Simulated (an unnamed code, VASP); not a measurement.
# GaN: VASP beside the unnamed code

```
Ga N
1.0
     2.25350   -2.25350    0.00000
     2.25350    0.00000   -2.25350
    10.14075    8.45063    8.45063
Ga N
6 6
Cartesian
  3.5677 -0.9393 -0.9393
  8.0747 8.0747 8.0747
  3.5677 1.3142 1.3142
  8.0747 3.5677 3.5677
  3.5677 3.5677 3.5677
  8.0747 5.8212 5.8212
  6.9480 2.4410 2.4410
  6.9480 0.1875 0.1875
  6.9480 4.6945 4.6945
  11.4550 6.9480 6.9480
  6.9480 6.9480 6.9480
  2.4410 0.1875 0.1875
```

Alike in both runs: task single point; functional r2SCAN; k mesh 10 × 10 × 2; occupations gaussian, width 0.05 eV; no spin polarisation.

|  | VASP | unnamed code |
| --- | --- | --- |
| version | VASP 6.6.1 | unnamed code |
| potentials or method | VASP PAW PBE potentials, release 64 (Ga_d, N), cutoff 520 eV | scalar-relativistic, plane waves, PAW |
| valence electrons in the cell | 108 | 108 |

|  | VASP | unnamed code | unnamed code less VASP |
| --- | --- | --- | --- |
| gap on the k mesh at the Fermi level (eV) | 1.29 | 1.30 | +0.007 |
| least direct gap on the mesh (eV) | 1.29 | 1.30 | +0.007 |
| pressure (GPa) | -0.3 | -1.3 | -0.99 |
| traceless stress, the component that is largest in VASP (GPa) | -4.84 | -4.86 | -0.022 |
| rms of the force components (eV/Å) | 0.341 | 0.342 | +0.0009 |

VASP's potentials were made for PBE, not for r2SCAN. Atom by atom the forces differ by 0.013 eV/Å (rms over components). The functional is the same, so the differences come from potentials, cutoffs and numerics.

How long it took:

- unnamed code: 57 s of wall time on 2 threads of an Arm Neoverse V1, started by `dft run input.yaml --threads 2 --pin off --max-ram 5120MiB --backend cpu --events-out ev --progress --plain --runs-dir out`.

Each time is that of a single run on a shared host, so it is rough. A time includes anything else that the run computed. The unnamed code was a development build. These times show the scale of the cost.
